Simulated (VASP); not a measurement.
# NbC (Niobocarbide) (Fm-3m) in VASP: settings compared

NbC (Niobocarbide) is run at these levels: PBEsol, PBE, revPBE+D3(BJ); tasks: single point.

All numbers are computed with VASP 6.6.1; they aren't measurements. Logs are shortened: lines on timing, memory, paths and dates and some standing lists are left out, and cuts for length are marked.

## (1) The cell of the first run

It takes space group Fm-3m (No. 225, cubic). The conventional cell has a = 4.469 Å, b = 4.469 Å, c = 4.469 Å, α = 90.00°, β = 90.00°, γ = 90.00°. Within 3.0 Å of Nb (site symmetry m-3m) lie 6 C at 2.23 Å. C (site symmetry m-3m) has 6 Nb at 2.23 Å within 3.0 Å.

## (2) Single point, PBEsol

The input, INCAR:

```
ALGO = Normal ; EDIFF = 1E-6
ENCUT = 600 ; GGA = PS
GGA_COMPAT = False ; ISIF = 2
ISMEAR = -1 ; LASPH = True
LCHARG = False ; LREAL = False
LWAVE = False ; NBANDS = 16
NELM = 120 ; PREC = Accurate
SIGMA = 0.05
```

The input, KPOINTS:

```
k-points
0
Gamma
  8 8 8
```

The input, POSCAR:

```
NbC
1.0
    0.0000000000      2.2345500000      2.2345500000
    2.2345500000      0.0000000000      2.2345500000
    2.2345500000      2.2345500000      0.0000000000
Nb C
1 1
Direct
    0.0000000000      0.0000000000      0.0000000000
    0.5000000000      0.5000000000      0.5000000000
```

Potentials or basis: VASP PAW PBE potentials, release 64 (Nb_sv, C).

On the command line:

```console
$ cat potpaw_PBE.64/Nb_sv/POTCAR potpaw_PBE.64/C/POTCAR > POTCAR
$ mpirun -np 1 vasp_std > vasp.out
```

OUTCAR:

```text
EDIFF = 1E-6
   ENCUT = 600
   GGA = PS
   ISIF = 2
   ISMEAR = -1
   LASPH = True
   LREAL = False
   NELM = 120
   PREC = Accurate

 ion  position               nearest neighbor table
   1  0.000  0.000  0.000-   2 2.23   2 2.23   2 2.23   2 2.23   2 2.23   2 2.23
   2  0.500  0.500  0.500-   1 2.23   1 2.23   1 2.23   1 2.23   1 2.23   1 2.23

  LATTYP: Found a face centered cubic cell.
 ALAT       =     4.4691000000

  Lattice vectors:

 A1 = (   0.0000000000,   2.2345500000,   2.2345500000)
 A2 = (   2.2345500000,   0.0000000000,   2.2345500000)
 A3 = (   2.2345500000,   2.2345500000,   0.0000000000)

Analysis of symmetry for initial positions (statically):
=====================================================================
 Subroutine PRICEL returns:
 Original cell was already a primitive cell.

 Routine SETGRP: Setting up the symmetry group for a
 face centered cubic supercell.

 Subroutine GETGRP returns: Found 48 space group operations
 (whereof 48 operations were pure point group operations)
 out of a pool of 48 trial point group operations.

The static configuration has the point symmetry O_h .

Analysis of symmetry for dynamics (positions and initial velocities):
=====================================================================
 Subroutine PRICEL returns:
 Original cell was already a primitive cell.

 Routine SETGRP: Setting up the symmetry group for a
 face centered cubic supercell.

 Subroutine GETGRP returns: Found 48 space group operations
 (whereof 48 operations were pure point group operations)
 out of a pool of 48 trial point group operations.

The dynamic configuration has the point symmetry O_h .

 Subroutine INISYM returns: Found 48 space group operations
 (whereof 48 operations are pure point group operations),
 and found     1 'primitive' translations

----------------------------------------------------------------------------------------

                                     Primitive cell

  volume of cell :      22.3152

  direct lattice vectors                    reciprocal lattice vectors
     0.000000000  2.234550000  2.234550000    -0.223758699  0.223758699  0.223758699
     2.234550000  0.000000000  2.234550000     0.223758699 -0.223758699  0.223758699
     2.234550000  2.234550000  0.000000000     0.223758699  0.223758699 -0.223758699

  length of vectors
     3.160130916  3.160130916  3.160130916     0.387561435  0.387561435  0.387561435

[... 73 lines left out ...]
   ICHARG =      2    charge: 1-file 2-atom 10-const
   ISPIN  =      1    spin polarized calculation?
   LNONCOLLINEAR =      F non collinear calculations
   LSORBIT =      F    spin-orbit coupling
   LASPH  =      T    aspherical Exc in radial PAW
   ENCUT  =  600.0 eV  44.10 Ry    6.64 a.u.   6.31  6.31  6.31*2*pi/ulx,y,z
   NELM   =    120;   NELMIN=  2; NELMDL= -5     # of ELM steps
   EDIFF  = 0.1E-05   stopping-criterion for ELM
   LREAL  =      F    real-space projection
   EDIFFG = 0.1E-04   stopping-criterion for IOM
   NSW    =      0    number of steps for IOM
   IBRION =     -1    ionic relax: 0-MD 1-quasi-New 2-CG
   NFREE  =      0    steps in history (QN), initial steepest desc. (CG)
   ISIF   =      2    stress and relaxation
   ISYM   =      2    0-nonsym 1-usesym 2-fastsym
   POTIM  = 0.5000    time-step for ionic-motion
   TEBEG  =    0.0;   TEEND  =   0.0 temperature during run
   PSTRESS=    0.0 pullay stress
   NELECT =      17.0000    total number of electrons
   NUPDOWN=      -1.0000    fix difference up-down
   EMIN   =  10.00;   EMAX   =-10.00  energy-range for DOS
   EFERMI =   0.00;   METHOD = LEGACY
   ISMEAR =    -1;   SIGMA  =   0.05  broadening in eV -4-tet -1-fermi 0-gaus
   EFERMI_NEDOS =   21; number of points for ismear=-14 and -15
   IALGO  =     38    algorithm
   IMIX   =      4    mixing-type and parameters
     AMIX     =   0.40;   BMIX     =  1.00
     AMIX_MAG =   1.60;   BMIX_MAG =  1.00
  volume/ion in A,a.u.               =      11.16        75.30
  Fermi-wavevector in a.u.,A,eV,Ry     =   1.495172  2.825465 30.416346  2.235538
  Thomas-Fermi vector in A             =   2.607351
   LORBIT       =      0    0 simple, 1 ext, 2 COOP (PROOUT), +10 PAW based schemes
   GGA     = PS    functional components
   LHFCALC =     F    Hartree Fock is set to
   AEXX    =    0.0000 exact exchange contribution
   IVDW    =     0    specifies the selected vdW correction
   LEPSILON=     F    determine dielectric tensor
   LRPA    =     F    only Hartree local field effects (RPA)
 non-spin polarized calculation
  energy-cutoff  :      600.00
  volume of cell :       22.32
 maximum number of plane-waves:       755
 NGX is ok and might be reduce to    28
   NGX = 13   NGY = 13   NGZ = 13

 number of electron      17.0000001 magnetization

 Free energy of the ion-electron system (eV)
  ---------------------------------------------------
  ext. energy  EPLUGINS =         0.00000000
  ---------------------------------------------------
  free energy    TOTEN  =       -21.85119900 eV

  energy without entropy =      -21.84472983  energy(sigma->0) =      -21.84796441

 E-fermi :  12.5863     XC(G=0): -13.2267

 val. band max:       12.3336313462   @ k =   0.3750   0.1250   0.0000
 cond. band min:      12.6255616712   @ k =  -0.2500   0.1250   0.0000
 fundamental gap:      0.2919303250
 Fermi energy:        12.5863157601

 k-point     1 :       0.0000    0.0000    0.0000
  band No.  band energies     occupation
      1     -43.1769      2.00000
      2     -18.9119      2.00000
      3     -18.9119      2.00000
      4     -18.9119      2.00000
      5      -0.9623      2.00000
      6      11.1295      2.00000
[... 433 lines left out ...]
      3     -19.2193      2.00000
      4     -19.0702      2.00000
      5       1.8973      2.00000
      6       6.0059      2.00000
[... 8 lines left out ...]
     15      25.7217      0.00000
     16      26.4505      0.00000

 [... further k-points ...]
[... 5 lines left out ...]
  --------------------------------------------------------------------------------------
  -------------------------------------------------------------------------------------
  Total       -0.6312206     -0.6312206     -0.6312206     -0.0000000      0.0000000      0.0000000
  in kB      -45.3201654    -45.3201654    -45.3201654     -0.0000000      0.0000000      0.0000000
  external PRESSURE =     -45.3201654 kB  Pullay stress =       0.0000000 kB

 VOLUME and BASIS-vectors are now :
 -----------------------------------------------------------------------------
  energy-cutoff  :      600.00
  volume of cell :       22.32
      direct lattice vectors                 reciprocal lattice vectors
     0.000000000  2.234550000  2.234550000    -0.223758699  0.223758699  0.223758699
     2.234550000  0.000000000  2.234550000     0.223758699 -0.223758699  0.223758699
     2.234550000  2.234550000  0.000000000     0.223758699  0.223758699 -0.223758699

 POSITION                                       TOTAL-FORCE (eV/Angst)
 -----------------------------------------------------------------------------------
      0.00000      0.00000      0.00000         0.000000      0.000000     -0.000000
      2.23455      2.23455      2.23455        -0.000000     -0.000000      0.000000
 -----------------------------------------------------------------------------------
    total drift:                               -0.000000      0.000000      0.000000

  FREE ENERGIE OF THE ION-ELECTRON SYSTEM (eV)
  ---------------------------------------------------
  free  energy   TOTEN  =       -21.8511990003 eV

  energy  without entropy=      -21.8447298271  energy(sigma->0) =      -21.84796441
```

OSZICAR:

```text
N       E                     dE             d eps       ncg     rms          rms(c)
DAV:   1     0.149099368300E+03    0.14910E+03   -0.96596E+03   928   0.119E+03
DAV:   2    -0.186547215279E+02   -0.16775E+03   -0.15888E+03  1088   0.390E+02
DAV:   3    -0.251304660404E+02   -0.64757E+01   -0.63532E+01  1320   0.701E+01
DAV:   4    -0.254245565115E+02   -0.29409E+00   -0.29347E+00  1248   0.127E+01
DAV:   5    -0.254311296949E+02   -0.65732E-02   -0.65728E-02  1320   0.196E+00    0.129E+01
DAV:   6    -0.219670795205E+02    0.34641E+01   -0.70861E+00  1448   0.283E+01    0.364E+00
DAV:   7    -0.218671452439E+02    0.99934E-01   -0.53911E-01  1200   0.691E+00    0.242E+00
DAV:   8    -0.218605991162E+02    0.65461E-02   -0.15732E-01  1432   0.360E+00    0.129E+00
DAV:   9    -0.218509165914E+02    0.96825E-02   -0.25264E-02  1224   0.145E+00    0.266E-01
DAV:  10    -0.218512368532E+02   -0.32026E-03   -0.13207E-03  1112   0.381E-01    0.881E-02
DAV:  11    -0.218511991540E+02    0.37699E-04   -0.62307E-05  1272   0.781E-02    0.173E-02
DAV:  12    -0.218511990003E+02    0.15367E-06   -0.40198E-06  1152   0.175E-02
   1 F= -.21851199E+02 E0= -.21847964E+02  d E =-.646917E-02
```

Wall time 15 s (1 thread of Intel Xeon 6975P-C, shared host); peak memory 0.16 GiB.

Results:

| Item | Value |
| --- | --- |
| Free energy | -21.8512 eV |
| Pressure | -4.5 GPa |

Caveat: the PAW data sets were made with another functional, which shifts forces and pressure a little.

## (3) Single point, PBE

The input, INCAR:

```
PREC     = Accurate       # precision mode
ENCUT    = 600            # plane-wave cutoff, eV
EDIFF    = 1E-6           # SCF threshold, eV
ISMEAR   = -1             # smearing method
SIGMA    = 0.03           # smearing width, eV
LREAL    = F              # projectors in reciprocal space
LASPH    = T              # aspherical terms in the spheres
NELM     = 120            # most SCF steps
ALGO     = Normal         # electronic algorithm
ISIF     = 2              # what is computed and relaxed
LWAVE    = F              # write WAVECAR
LCHARG   = F              # write CHGCAR
GGA      = PE             # functional
NBANDS   = 16             # bands
GGA_COMPAT= F
```

The input, KPOINTS:

```
regular mesh
0
Gamma
  6 6 6
```

POSCAR is that of step 2.

Potentials or basis: VASP PAW PBE potentials, release 64 (Nb_sv, C).

On the command line:

```console
$ cat potpaw_PBE.64/Nb_sv/POTCAR potpaw_PBE.64/C/POTCAR > POTCAR
$ mpirun -np 1 vasp_std > vasp.out
```

Run time: 18 s. Hardware: 1 thread of Intel Xeon Platinum 8259CL at 2.50GHz (Skylake/Cascade Lake), shared host; peak memory 0.15 GiB.

Results (log left out):

* Free energy: -20.5646 eV
* Pressure: 2.3 GPa

Levels at points of the mesh, in eV from the Fermi level:
```
           k point  band 6  band 7  band 8  band 9  band 10  band 11  band 12  band 13
(0.00, 0.00, 0.00)   -1.26   -1.26   -1.26   -0.21    -0.21    -0.21     0.41     0.41
(0.50, 0.00, 0.00)   -7.53   -5.09   -5.09    2.19     2.19     3.61     5.82     8.96
(0.50, 0.50, 0.00)   -4.13   -3.83   -1.29   -1.29     2.04     3.29     3.29     6.52
```

Caveat: the k points lie up to 0.41 Å⁻¹ apart.

## (4) Single point, revPBE+D3(BJ)

This run uses another cell than the first one, of 10.86 Å³/atom, 0.974 times its volume.

The input, INCAR:

```
PREC = Accurate
ENCUT = 600
EDIFF = 1E-6
ISMEAR = -1
SIGMA = 0.05
LREAL = F
LASPH = T
NELM = 120
ALGO = Normal
ISIF = 2
LWAVE = F
LCHARG = F
GGA = RE
IVDW = 12
NBANDS = 16
GGA_COMPAT = F
```

The input, KPOINTS:

```
Automatic mesh
0
Gamma
  10 10 10
```

The input, POSCAR:

```
NbC
1.0
    0.0000000000      2.2148138792      2.2148138792
    2.2148138792      0.0000000000      2.2148138792
    2.2148138792      2.2148138792      0.0000000000
Nb C
1 1
Direct
    0.0000000000      0.0000000000      0.0000000000
    0.5000000000      0.5000000000      0.5000000000
```

On the command line:

```console
$ cat potpaw_PBE.64/Nb_sv/POTCAR potpaw_PBE.64/C/POTCAR > POTCAR
$ mpirun -np 1 vasp_std > vasp.out
```

Run time: 39 s. Hardware: 1 thread of Intel Xeon Platinum 8259CL at 2.50GHz (Skylake/Cascade Lake), shared host; peak memory 0.17 GiB.

The run converged. Its results:

```yaml
Free_energy: -21.6070 eV
Pressure: -0.7 GPa
Dispersion_energy_per_atom: -0.954 eV
```

Levels at points of the mesh, in eV from the Fermi level:
```
           k point  band 6  band 7  band 8  band 9  band 10  band 11  band 12  band 13
(0.00, 0.00, 0.00)   -1.29   -1.29   -1.29   -0.17    -0.17    -0.17     0.43     0.43
(0.50, 0.00, 0.00)   -7.66   -5.20   -5.20    2.30     2.30     3.79     5.91     9.30
(0.50, 0.50, 0.00)   -4.26   -3.79   -1.25   -1.25     2.13     3.44     3.44     6.84
```

Caveat: the PAW data sets were made with another functional, which shifts forces and pressure a little; pairwise dispersion overbinds metals, which lowers pressure and volume.

## (5) Summary

| level | cell | k mesh | smearing | gap on the mesh (eV) | pressure (GPa) |
| --- | --- | --- | --- | --- | --- |
| PBEsol | a = 3.160 Å, angles 60.0°, 2 atoms | 8 × 8 × 8 | fermi-dirac 0.05 eV | none | -4.5 |
| PBE | a = 3.160 Å, angles 60.0°, 2 atoms | 6 × 6 × 6 | fermi-dirac 0.03 eV | none | 2.3 |
| revPBE+D3(BJ) | a = 3.132 Å, angles 60.0°, 2 atoms | 10 × 10 × 10 | fermi-dirac 0.05 eV | none | -0.7 |

Alike in all rows: task single point; potentials or basis VASP PAW PBE potentials, release 64 (Nb_sv, C); no spin polarisation; cutoff (eV) 600.

Caveats: some runs use coarse meshes; the PAW data sets were made with another functional, which shifts forces and pressure a little (some runs); pairwise dispersion overbinds metals, which lowers pressure and volume (some runs).

Absolute energies hang on the potentials; compare differences alone.
